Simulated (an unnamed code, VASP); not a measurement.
Two plane-wave programs on MoS2

File POSCAR:

```
MoS2
1.0
    3.1730083673      0.0000000000      0.0000000000
   -1.5865041836      2.7479058525      0.0000000000
    0.0000000000      0.0000000000     12.4354192521
Mo S
2 4
Direct
    0.6666666667      0.3333333333      0.2500161476
    0.3333333333      0.6666666667      0.7499838524
    0.3333333333      0.6666666667      0.3751203003
    0.6666666667      0.3333333333      0.8750883708
    0.3333333333      0.6666666667      0.1249116292
    0.6666666667      0.3333333333      0.6248796997
```

Contents of INCAR.step1:

```
SYSTEM = MoS2
  PREC = Accurate
  ENCUT = 520
  EDIFF = 1E-5
  ISMEAR = 0
  SIGMA = 0.01
  LREAL = .False.
  LASPH = .True.
  NELM = 60
  ALGO = Normal
  ISIF = 2
  LWAVE = .True.
  LCHARG = .False.
  GGA = PE
  NBANDS = 35
  KPAR = 4
```

INCAR.step2

```
SYSTEM = MoS2
  PREC = Accurate
  ENCUT = 520
  EDIFF = 1E-6
  ISMEAR = 0
  SIGMA = 0.01
  LREAL = .False.
  LASPH = .True.
  NELM = 60
  ALGO = Normal
  ISIF = 2
  LWAVE = .False.
  LCHARG = .False.
  GGA = PE
  LHFCALC = .True.
  AEXX = 0.1
  HFSCREEN = 0.3
  PRECFOCK = Fast
  ISTART = 1
  NBANDS = 35
  KPAR = 4
```

The input KPOINTS:

```
regular mesh
0
Gamma
  6 6 2
  0 0 0
```

Input for the unnamed code:

```yaml
crystal:
  lattice:
    - [3.1730083673, 0.0, 0.0]
    - [-1.5865041836, 2.7479058525, 0.0]
    - [0.0, 0.0, 12.4354192521]
  atoms:
    - { symbol: Mo, position: [0.6666666667, 0.3333333333, 0.2500161476] }
    - { symbol: Mo, position: [0.3333333333, 0.6666666667, 0.7499838524] }
    - { symbol: S, position: [0.3333333333, 0.6666666667, 0.3751203003] }
    - { symbol: S, position: [0.6666666667, 0.3333333333, 0.8750883708] }
    - { symbol: S, position: [0.3333333333, 0.6666666667, 0.1249116292] }
    - { symbol: S, position: [0.6666666667, 0.3333333333, 0.6248796997] }
kpoints:
  mp_grid: { grid: [6, 6, 2] }
hamiltonian:
  xc: { exchange: pbe, correlation: pbe, exx: { coeff: 0.1, omega: 0.3 } }
scf:
  occupations: { method: fixed }
  n_extra_bands: 5
output:
  forces: true
  stress: true
  eigenvalues: true
```

Alike in both runs: task single point; functional PBE-based screened hybrid with a share of 0.1 of exact exchange and HFSCREEN = 0.3; k mesh 6 × 6 × 2; no spin polarisation.

|  | VASP | unnamed code |
| --- | --- | --- |
| version | VASP 6.6.1 | unnamed code |
| potentials or method | VASP PAW PBE potentials, release 64 (Mo_sv, S) | plane waves |
| plane-wave cutoff (eV) | 520 | 420 |
| occupations | gaussian, width 0.01 eV | fixed |
| valence electrons in the cell | 52 | 52 |

```csv
,VASP,unnamed code,unnamed code less VASP
gap on the k mesh at the Fermi level (eV),1.11,1.09,-0.013
pressure (GPa),0.4,0.6,+0.17
"traceless stress, the component that is largest in VASP (GPa)",0.83,0.89,+0.066
rms of the force components (eV/Å),0.047,0.038,-0.0088
```

VASP's potentials were made for PBE, not for PBE-based screened hybrid. Atom by atom the forces differ by 0.009 eV/Å (rms over components). The unnamed code's warnings: stress exchange threshold loose, stress scf threshold loose.

How long it took:

- unnamed code: 19 s of wall time on 4 threads of an Arm Neoverse V2, started by `dft run input.yaml --threads 4 --pin off --max-ram 4608MiB --backend cpu --events-out ev --progress --plain --runs-dir out`.

Each time is that of a single run on a host shared with other jobs, which can slow it. A time includes anything else that the run computed. The unnamed code was a development build.
